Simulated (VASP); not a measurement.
Wanted: the native input for a VASP 6.6.1 run.

```yaml
Task: single point
Functional: PBEsol
Potentials_or_basis: VASP PAW PBE potentials, release 64 (Cu)
Cutoff: 520 eV
k_mesh: 20 × 20 × 20
Occupations: gaussian, width 0.15 eV
Spin: no spin polarisation
Dipole_correction: no
Further_INCAR_settings: ALGO = Fast; EDIFF = 1e-06; NBANDS = 18
```

The structure of Cu lies in POSCAR:

```
Cu
1.0
    1.2672022376     -4.1354331308      0.0000000000
    1.2672022376      4.1354331308      0.0000000000
    0.0000000000      0.0000000000      2.3764757026
Cu
2
Direct
    0.1338666500      0.8661333500      0.2500000000
    0.8661333500      0.1338666500      0.7500000000
```

This cell differs from its parent crystal: strain +0.040 along x and y, -0.040 along z.

One way to write it, as run:

INCAR

```
ALGO = Fast
EDIFF = 1E-6
ENCUT = 520
GGA = PS
ISIF = 2
ISMEAR = 0
LASPH = T
LCHARG = F
LREAL = F
LWAVE = F
NBANDS = 18
NELM = 100
PREC = Accurate
SIGMA = 0.15
```

KPOINTS

```
k-points
0
Gamma
  20 20 20
```

Potentials or basis: VASP PAW PBE potentials, release 64 (Cu).

Command:

```sh
$ cat potpaw_PBE.64/Cu/POTCAR > POTCAR
$ mpirun -np 1 vasp_std > vasp.out
```

It gave:

| Quantity | Value |
| --- | --- |
| Pressure | -4.1 GPa |
| Largest force | 0.071 eV/Å |
| Band gap on the k mesh | zero (bands 11 and 12 overlap by 5.67 eV) |

Caveat: the cell differs from its parent crystal (strain +0.040 along x and y, -0.040 along z); the stress differs along the axes, from -11 to 7 GPa; the PAW data sets were made with another functional, which shifts forces and pressure a little.

Run time: 24 min on 1 thread of Intel Xeon 8259CL (shared host), peak memory 0.49 GiB.
